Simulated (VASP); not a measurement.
# WSe2: single point with PBEsol+D4

System: WSe2, a slab with vacuum.

```
Se W
1.0
     3.24991    0.00000    0.00000
    -1.62496    2.81451    0.00000
     0.00000    0.00000   25.23524
Se W
2 1
Cartesian
  1.6250 0.9382 14.5136
  1.6250 0.9382 17.8995
  -1.6250 2.8145 16.2246
```

```yaml
Program: VASP 6.6.1
Task: single point
Functional: PBEsol
Dispersion: D4
Potentials_or_basis: VASP PAW PBE potentials, release 64 (Se, W_sv)
Cutoff: 400 eV
k_mesh: 12 × 12 × 1
Occupations: gaussian, width 0.04 eV
Spin: no spin polarisation
```

```json
{
 "Largest force": "0.529 eV/Å",
 "Band gap on the k mesh": "1.61 eV (least direct gap 1.80 eV)",
 "Dispersion energy per atom": "-0.194 eV"
}
```

Forces in eV/Å, atoms in the order of the input:
```
Se   0.000  0.000  0.464
Se   0.000  0.000  0.065
W    0.000  0.000 -0.529
```

Levels at points of the mesh, in eV from the valence-band top:
| k point | band 10 | band 11 | band 12 | band 13 | band 14 | band 15 | band 16 | band 17 |
| --- | --- | --- | --- | --- | --- | --- | --- | --- |
| (0.00, 0.00, 0.00) | -2.24 | -1.07 | -1.07 | -0.53 | 3.09 | 3.09 | 3.28 | 3.28 |
| (0.50, 0.00, 0.00) | -2.94 | -2.28 | -1.05 | -0.76 | 2.62 | 2.86 | 3.73 | 4.50 |

Run time: 2.2 min on 1 thread of Intel(R) Xeon(R) Processor (Emerald Rapids), with other jobs on the host, peak memory 0.31 GiB.

Caveat: the PAW data sets were made with another functional, which shifts forces and pressure a little; spin-orbit coupling is left out, which moves the levels of the heavy elements.
